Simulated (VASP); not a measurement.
# Cr (Im-3m) in VASP: settings compared

Cr is run at these levels: PBE, r2SCAN; tasks: single point, relaxation of cell and atoms.

Program: VASP 6.6.1. These are calculated values, not measurements. Logs are shortened: lines on timing, memory, paths and dates and some standing lists are left out, and cuts for length are marked.

## Step 1: The cell of the first run

The structure is cubic, space group Im-3m (No. 229). Conventional cell: a = 2.848 Å, b = 2.848 Å, c = 2.848 Å, α = 90.00°, β = 90.00°, γ = 90.00°. Within 3.3 Å of Cr (site symmetry m-3m) lie 14 Cr at 2.47 to 2.85 Å.

## Step 2: Single point, PBE

INCAR

```
SYSTEM = Cr
ALGO     = Normal         ! electronic algorithm
EDIFF    = 1E-6           ! SCF threshold, eV
ENCUT    = 500            ! plane-wave cutoff, eV
GGA      = PE             ! functional
GGA_COMPAT= .False.      
ISIF     = 2              ! what is computed and relaxed
ISMEAR   = 0              ! smearing method
LASPH    = .True.         ! aspherical terms in the spheres
LCHARG   = .False.        ! write CHGCAR
LREAL    = .False.        ! projectors in reciprocal space
LWAVE    = .False.        ! write WAVECAR
NBANDS   = 12             ! bands
NELM     = 120            ! most SCF steps
PREC     = Accurate       ! precision mode
SIGMA    = 0.1            ! smearing width, eV
```

KPOINTS

```
k-points
0
Gamma
  20 20 20
  0 0 0
```

POSCAR

```
Cr
1.0
   -1.4239150081      1.4239150081      1.4239150081
    1.4239150081     -1.4239150081      1.4239150081
    1.4239150081      1.4239150081     -1.4239150081
Cr
1
Direct
    0.0000000000      0.0000000000      0.0000000000
```

Potentials or basis: VASP PAW PBE potentials, release 64 (Cr_pv).

Command:

```console
cat potpaw_PBE.64/Cr_pv/POTCAR > POTCAR
mpirun -np 1 vasp_std > vasp.out
```

OUTCAR:

```text
SYSTEM = Cr
   EDIFF = 1E-6
   ENCUT = 500
   GGA = PE
   ISIF = 2
   ISMEAR = 0
   LASPH = .True.
   LREAL = .False.
   NELM = 120
   PREC = Accurate

 ion  position               nearest neighbor table
   1  0.000  0.000  0.000-

  LATTYP: Found a body centered cubic cell.
 ALAT       =     2.8478300162

  Lattice vectors:

 A1 = (  -1.4239150081,   1.4239150081,   1.4239150081)
 A2 = (   1.4239150081,  -1.4239150081,   1.4239150081)
 A3 = (   1.4239150081,   1.4239150081,  -1.4239150081)

Analysis of symmetry for initial positions (statically):
=====================================================================
 Subroutine PRICEL returns:
 Original cell was already a primitive cell.

 Routine SETGRP: Setting up the symmetry group for a
 body centered cubic supercell.

 Subroutine GETGRP returns: Found 48 space group operations
 (whereof 48 operations were pure point group operations)
 out of a pool of 48 trial point group operations.

The static configuration has the point symmetry O_h .

Analysis of symmetry for dynamics (positions and initial velocities):
=====================================================================
 Subroutine PRICEL returns:
 Original cell was already a primitive cell.

 Routine SETGRP: Setting up the symmetry group for a
 body centered cubic supercell.

 Subroutine GETGRP returns: Found 48 space group operations
 (whereof 48 operations were pure point group operations)
 out of a pool of 48 trial point group operations.

The dynamic configuration has the point symmetry O_h .

 Subroutine INISYM returns: Found 48 space group operations
 (whereof 48 operations are pure point group operations),
 and found     1 'primitive' translations

----------------------------------------------------------------------------------------

                                     Primitive cell

  volume of cell :      11.5481

  direct lattice vectors                    reciprocal lattice vectors
    -1.423915008  1.423915008  1.423915008     0.000000000  0.351144554  0.351144554
     1.423915008 -1.423915008  1.423915008     0.351144554  0.000000000  0.351144554
     1.423915008  1.423915008 -1.423915008     0.351144554  0.351144554  0.000000000

  length of vectors
     2.466293140  2.466293140  2.466293140     0.496593390  0.496593390  0.496593390

  position of ions in fractional coordinates (direct lattice)
     0.000000000  0.000000000  0.000000000

  ion indices of the primitive-cell ions
   primitive index   ion index
                 1           1

----------------------------------------------------------------------------------------

 KPOINTS: k-points

Automatic generation of k-mesh.
 Grid dimensions read from file:
 generate k-points for:   20   20   20

 Generating k-lattice:

  Cartesian coordinates                     Fractional coordinates (reciprocal lattice)
     0.000000000  0.017557228  0.017557228     0.050000000  0.000000000  0.000000000
     0.017557228  0.000000000  0.017557228     0.000000000  0.050000000  0.000000000
     0.017557228  0.017557228  0.000000000     0.000000000  0.000000000  0.050000000

  Length of vectors
     0.024829670  0.024829670  0.024829670

  Shift w.r.t. Gamma in fractional coordinates (k-lattice)
     0.000000000  0.000000000  0.000000000

 Subroutine IBZKPT returns following result:
 ===========================================

 Found    256 irreducible k-points:

 Following reciprocal coordinates:
            Coordinates               Weight
  0.000000  0.000000  0.000000      1.000000
  0.050000  0.000000  0.000000     12.000000
  0.100000  0.000000  0.000000     12.000000
  0.150000  0.000000  0.000000     12.000000
  0.200000  0.000000  0.000000     12.000000
  0.250000  0.000000  0.000000     12.000000
[... 16 lines left out ...]
  0.200000  0.100000  0.000000     48.000000
  0.250000  0.100000  0.000000     48.000000
 [... further k-points ...]
   k-points           NKPTS =    256   k-points in BZ     NKDIM =    256   number of bands    NBANDS=     12
   number of dos      NEDOS =    301   number of ions     NIONS =      1
   total plane-waves  NPLWV =   5832
   dimension x,y,z NGX =    18 NGY =   18 NGZ =   18
   dimension x,y,z NGXF=    36 NGYF=   36 NGZF=   36
   ions per type =               1
   NGX,Y,Z   is equivalent  to a cutoff of  12.13, 12.13, 12.13 a.u.
   NGXF,Y,Z  is equivalent  to a cutoff of  24.27, 24.27, 24.27 a.u.
 SYSTEM =  Cr
   PREC   = accura    normal or accurate (medium, high low for compatibility)
   ISTART =      0    job   : 0-new  1-cont  2-samecut
   ICHARG =      2    charge: 1-file 2-atom 10-const
   ISPIN  =      1    spin polarized calculation?
   LNONCOLLINEAR =      F non collinear calculations
   LSORBIT =      F    spin-orbit coupling
   LASPH  =      T    aspherical Exc in radial PAW
   ENCUT  =  500.0 eV  36.75 Ry    6.06 a.u.   4.50  4.50  4.50*2*pi/ulx,y,z
   NELM   =    120;   NELMIN=  2; NELMDL= -5     # of ELM steps
   EDIFF  = 0.1E-05   stopping-criterion for ELM
   LREAL  =      F    real-space projection
   EDIFFG = 0.1E-04   stopping-criterion for IOM
   NSW    =      0    number of steps for IOM
   IBRION =     -1    ionic relax: 0-MD 1-quasi-New 2-CG
   NFREE  =      0    steps in history (QN), initial steepest desc. (CG)
   ISIF   =      2    stress and relaxation
   ISYM   =      2    0-nonsym 1-usesym 2-fastsym
   POTIM  = 0.5000    time-step for ionic-motion
   TEBEG  =    0.0;   TEEND  =   0.0 temperature during run
   PSTRESS=    0.0 pullay stress
   NELECT =      12.0000    total number of electrons
   NUPDOWN=      -1.0000    fix difference up-down
   EMIN   =  10.00;   EMAX   =-10.00  energy-range for DOS
   EFERMI =   0.00;   METHOD = LEGACY
   ISMEAR =     0;   SIGMA  =   0.10  broadening in eV -4-tet -1-fermi 0-gaus
   EFERMI_NEDOS =   21; number of points for ismear=-14 and -15
   IALGO  =     38    algorithm
   IMIX   =      4    mixing-type and parameters
     AMIX     =   0.40;   BMIX     =  1.00
     AMIX_MAG =   1.60;   BMIX_MAG =  1.00
  volume/ion in A,a.u.               =      11.55        77.93
  Fermi-wavevector in a.u.,A,eV,Ry     =   1.658178  3.133502 37.409963  2.749555
  Thomas-Fermi vector in A             =   2.745804
   LORBIT       =      0    0 simple, 1 ext, 2 COOP (PROOUT), +10 PAW based schemes
   GGA     = PE    functional components
   LHFCALC =     F    Hartree Fock is set to
   AEXX    =    0.0000 exact exchange contribution
   IVDW    =     0    specifies the selected vdW correction
   LEPSILON=     F    determine dielectric tensor
   LRPA    =     F    only Hartree local field effects (RPA)
 non-spin polarized calculation
 Gauss-broadening in eV      SIGMA  =   0.10
  energy-cutoff  :      500.00
  volume of cell :       11.55
 maximum number of plane-waves:       321
 NGX is ok and might be reduce to    18

 number of electron      11.9999994 magnetization

 Free energy of the ion-electron system (eV)
  ---------------------------------------------------
  ext. energy  EPLUGINS =         0.00000000
  ---------------------------------------------------
  free energy    TOTEN  =        -9.51855185 eV

  energy without entropy =       -9.51511153  energy(sigma->0) =       -9.51683169

 E-fermi :  10.9945     XC(G=0): -13.6754

 val. band max:       10.9882152312   @ k =   0.4500   0.1000   0.0000
 cond. band min:      11.0046761035   @ k =  -0.1500   0.2000   0.1000
 fundamental gap:      0.0164608723
 Fermi energy:        10.9944960956

 k-point     1 :       0.0000    0.0000    0.0000
  band No.  band energies     occupation
      1     -31.7492      2.00000
      2     -31.7492      2.00000
      3     -31.7492      2.00000
      4       3.1183      2.00000
      5      10.0650      2.00000
      6      10.0650      2.00000
      7      10.0650      2.00000
      8      12.1195      0.00000
      9      12.1195      0.00000
     10      18.0834      0.00000
     11      33.2802      0.00000
     12      33.2802      0.00000

 k-point     2 :       0.0500    0.0000    0.0000
  band No.  band energies     occupation
      1     -31.7726      2.00000
      2     -31.7563      2.00000
      3     -31.7493      2.00000
      4       3.2286      2.00000
      5      10.0222      2.00000
      6      10.0584      2.00000
      7      10.1395      2.00000
      8      12.0706      0.00000
      9      12.1224      0.00000
     10      18.0834      0.00000
     11      33.0201      0.00000
     12      33.2516      0.00000

 k-point     3 :       0.1000    0.0000    0.0000
  band No.  band energies     occupation
      1     -31.8403      2.00000
      2     -31.7771      2.00000
      3     -31.7496      2.00000
      4       3.5519      2.00000
      5       9.8996      2.00000
      6      10.0285      2.00000
      7      10.3592      2.00000
      8      11.9500      0.00000
      9      12.1323      0.00000
     10      18.0834      0.00000
     11      32.2726      0.00000
     12      33.0954      0.00000
[... 286 lines left out ...]
 k-point    23 :       0.2000    0.1000    0.0000
  band No.  band energies     occupation
      1     -32.2443      2.00000
      2     -31.8972      2.00000
      3     -31.7815      2.00000
      4       5.6937      2.00000
      5       9.2460      2.00000
      6       9.5014      2.00000
      7      11.6508      0.00000
      8      12.0479      0.00000
      9      12.3675      0.00000
     10      18.0827      0.00000
     11      27.8839      0.00000
     12      30.0039      0.00000

 k-point    24 :       0.2500    0.1000    0.0000
  band No.  band energies     occupation
      1     -32.3675      2.00000
      2     -31.9485      2.00000
      3     -31.7838      2.00000
      4       6.3089      2.00000
      5       9.0166      2.00000
      6       9.5370      2.00000
      7      11.7433      0.00000
      8      12.3978      0.00000
      9      12.7335      0.00000
     10      18.0823      0.00000
     11      26.0595      0.00000
     12      29.1706      0.00000

 [... further k-points ...]

------------------------ aborting loop because EDIFF is reached ----------------------------------------

  FORCE on cell =-STRESS in cart. coord.  units (eV):
  Direction    XX          YY          ZZ          XY          YZ          ZX
  --------------------------------------------------------------------------------------
  -------------------------------------------------------------------------------------
  Total       -0.0926247     -0.0926247     -0.0926247      0.0000000      0.0000000     -0.0000000
  in kB      -12.8506540    -12.8506540    -12.8506540      0.0000000      0.0000000     -0.0000000
  external PRESSURE =     -12.8506540 kB  Pullay stress =       0.0000000 kB

 VOLUME and BASIS-vectors are now :
 -----------------------------------------------------------------------------
  energy-cutoff  :      500.00
  volume of cell :       11.55
      direct lattice vectors                 reciprocal lattice vectors
    -1.423915008  1.423915008  1.423915008     0.000000000  0.351144554  0.351144554
     1.423915008 -1.423915008  1.423915008     0.351144554  0.000000000  0.351144554
     1.423915008  1.423915008 -1.423915008     0.351144554  0.351144554  0.000000000

 POSITION                                       TOTAL-FORCE (eV/Angst)
 -----------------------------------------------------------------------------------
      0.00000      0.00000      0.00000         0.000000      0.000000     -0.000000
 -----------------------------------------------------------------------------------
    total drift:                                0.000000     -0.000000      0.000000

  FREE ENERGIE OF THE ION-ELECTRON SYSTEM (eV)
  ---------------------------------------------------
  free  energy   TOTEN  =        -9.5185518514 eV

  energy  without entropy=       -9.5151115257  energy(sigma->0) =       -9.51683169
```

Wall time 35 s (1 thread of Intel Xeon (Emerald Rapids), shared host); peak memory 0.14 GiB.

Results:

```yaml
Free_energy: -9.5186 eV
Pressure: -1.3 GPa
Band_gap_on_the_k_mesh: zero (bands 6 and 7 overlap by 3.36 eV)
```

Caveat: an empty level that is flat over the whole mesh can mark a ghost state of the potentials, or a narrow d or f band; the run has no spin polarisation. Spin polarisation is off, so any magnetic state and its effect on volume and gap are missing.

## Step 3: Relaxation of cell and atoms, PBE

This run uses another cell than the first one, of 11.99 Å³/atom.

INCAR

```
SYSTEM = Cr
  PREC = Accurate
  ENCUT = 500
  EDIFF = 1E-7
  ISMEAR = 0
  SIGMA = 0.1
  LREAL = .FALSE.
  LASPH = .TRUE.
  NELM = 120
  ALGO = Normal
  ISIF = 3
  LWAVE = .FALSE.
  LCHARG = .FALSE.
  GGA = PE
  IBRION = 2
  NSW = 100
  EDIFFG = -0.05
  GGA_COMPAT = .FALSE.
  NELMIN = 4
```

KPOINTS

```
regular mesh
0
G
  10 10 10
  0 0 0
```

POSCAR

```
Cr
1.0
   -1.4419500000      1.4419500000      1.4419500000
    1.4419500000     -1.4419500000      1.4419500000
    1.4419500000      1.4419500000     -1.4419500000
Cr
1
Direct
    0.0000000000      0.0000000000      0.0000000000
```

Potentials or basis: VASP PAW PBE potentials, release 64 (Cr_pv).

Command:

```console
cat potpaw_PBE.64/Cr_pv/POTCAR > POTCAR
mpirun -np 1 vasp_std > vasp.out
```

Run time: 14 s. Hardware: 1 thread of Intel Xeon 8481C, shared host; peak memory 0.13 GiB.

Results (log left out):

```yaml
Free_energy: -9.5092 eV
Relaxed_volume: 11.55 Å³/atom
Relaxed_cell: a = 2.467 Å, b = 2.467 Å, c = 2.467 Å, α = 109.47°, β = 109.47°, γ = 109.47°
Space_group_after_relaxing_to_0.1_Å: Im-3m (No. 229)
Energy_gained_by_relaxing: 13.1 meV/atom
Ionic_steps: 3
Pressure_after_relaxing: -0.2 GPa
Band_gap_on_the_k_mesh: zero (bands 6 and 7 overlap by 3.35 eV)
```

The path:
| step | energy change (eV) | largest force (eV/Å) | pressure (GPa) | volume (Å³) |
| --- | --- | --- | --- | --- |
| 1 | 0.0000 | 0.0000 | -9.13 | 11.99 |
| 2 | 0.0253 | 0.0000 | 18.54 | 10.84 |
| 3 | -0.0131 | 0.0000 | -0.17 | 11.55 |

Final structure:
```yaml
crystal:
  lattice:
    - [-1.42415, 1.42415, 1.42415]
    - [1.42415, -1.42415, 1.42415]
    - [1.42415, 1.42415, -1.42415]
  atoms:
    - { symbol: Cr, position: [0.00000, 0.00000, 0.00000] }
```

Levels at points of the mesh, in eV from the Fermi level:
```
           k point  band 2  band 3  band 4  band 5  band 6  band 7  band 8  band 9  band 10
(0.00, 0.00, 0.00)  -42.79  -42.79   -7.89   -0.96   -0.96   -0.96    1.09    1.09     7.04
(0.50, 0.00, 0.00)  -43.07  -42.79   -4.47   -2.51    1.08    1.09    1.43    2.78     7.03
(0.50, 0.50, 0.50)  -43.41  -43.41   -4.35   -4.35    2.38    2.38    2.38    7.03    10.57
```

Caveat: the run has no spin polarisation. Spin polarisation is off, so any magnetic state and its effect on volume and gap are missing.

## Step 4: Single point, r2SCAN

POSCAR

```
Cr
1.0
   -1.4239150086      1.4239150086      1.4239150086
    1.4239150086     -1.4239150086      1.4239150086
    1.4239150086      1.4239150086     -1.4239150086
Cr
1
Direct
    0.0000000000      0.0000000000      0.0000000000
```

INCAR.step1

```
SYSTEM = Cr
  ALGO = Normal
  EDIFF = 1E-5
  ENCUT = 550
  GGA = PE
  GGA_COMPAT = .FALSE.
  ISMEAR = 0
  LASPH = .TRUE.
  LCHARG = .FALSE.
  LREAL = .FALSE.
  LWAVE = .TRUE.
  NBANDS = 12
  NELM = 120
  PREC = Accurate
  SIGMA = 0.1
```

INCAR.step2

```
SYSTEM = Cr
  ALGO = Normal
  EDIFF = 1E-6
  ENCUT = 550
  GGA_COMPAT = .FALSE.
  ISIF = 2
  ISMEAR = 0
  ISTART = 1
  LASPH = .TRUE.
  LCHARG = .FALSE.
  LMIXTAU = .TRUE.
  LREAL = .FALSE.
  LWAVE = .FALSE.
  METAGGA = R2SCAN
  NBANDS = 12
  NELM = 120
  PREC = Accurate
  SIGMA = 0.1
```

KPOINTS

```
k-points
0
G
  20 20 20
  0 0 0
```

Command:

```console
cat potpaw_PBE.64/Cr_pv/POTCAR > POTCAR
cp INCAR.step1 INCAR
mpirun -np 1 vasp_std > vasp.out
cp INCAR.step2 INCAR
mpirun -np 1 vasp_std > vasp.out
```

It took 2.4 min on 1 thread of Intel Xeon 8481C, shared host; peak memory 0.16 GiB.

The run converged. Its results:

| Property | Result |
| --- | --- |
| Free energy | -14.8063 eV |
| Pressure | -4.7 GPa |
| Band gap on the k mesh | zero (bands 6 and 7 overlap by 3.46 eV) |

Levels at points of the mesh, in eV from the Fermi level:
| k point | band 2 | band 3 | band 4 | band 5 | band 6 | band 7 | band 8 | band 9 | band 10 | band 11 |
| --- | --- | --- | --- | --- | --- | --- | --- | --- | --- | --- |
| (0.00, 0.00, 0.00) | -44.35 | -44.35 | -8.44 | -0.98 | -0.98 | -0.98 | 1.39 | 1.39 | 3.16 | 23.09 |
| (0.50, 0.00, 0.00) | -44.65 | -44.36 | -4.68 | -2.61 | 0.93 | 1.31 | 1.75 | 2.88 | 3.09 | 10.32 |
| (0.50, 0.50, 0.50) | -45.01 | -45.01 | -4.41 | -4.41 | 2.48 | 2.48 | 2.48 | 3.09 | 10.97 | 10.97 |

Caveat: the cell stands under tension; the PAW data sets were made with another functional, which shifts forces and pressure a little; the run has no spin polarisation. Spin polarisation is off, so any magnetic state and its effect on volume and gap are missing.

## Step 5: Summary

| task | level | cell | k mesh | cutoff (eV) | gap on the mesh (eV) | pressure (GPa) |
| --- | --- | --- | --- | --- | --- | --- |
| single point | PBE | a = 2.466 Å, angles 109.5°, 1 atom | 20 × 20 × 20 | 500 | none | -1.3 |
| relaxation of cell and atoms | PBE | relaxed from a = 2.498 Å, angles 109.5°, 1 atom | 10 × 10 × 10 | 500 | none | -0.2 |
| single point | r2SCAN | a = 2.466 Å, angles 109.5°, 1 atom | 20 × 20 × 20 | 550 | none | -4.7 |

Alike in all rows: potentials or basis VASP PAW PBE potentials, release 64 (Cr_pv); no spin polarisation; smearing gaussian 0.1 eV.

Caveats: the run has no spin polarisation; an empty level that is flat over the whole mesh can mark a ghost state of the potentials, or a narrow d or f band (at least some runs); the cell stands under tension (at least some runs); the PAW data sets were made with another functional, which shifts forces and pressure a little (at least some runs).

Absolute energies hang on the potentials; compare differences alone.

The gap in the log of VASP goes by the Fermi energy; the results here count the filled bands.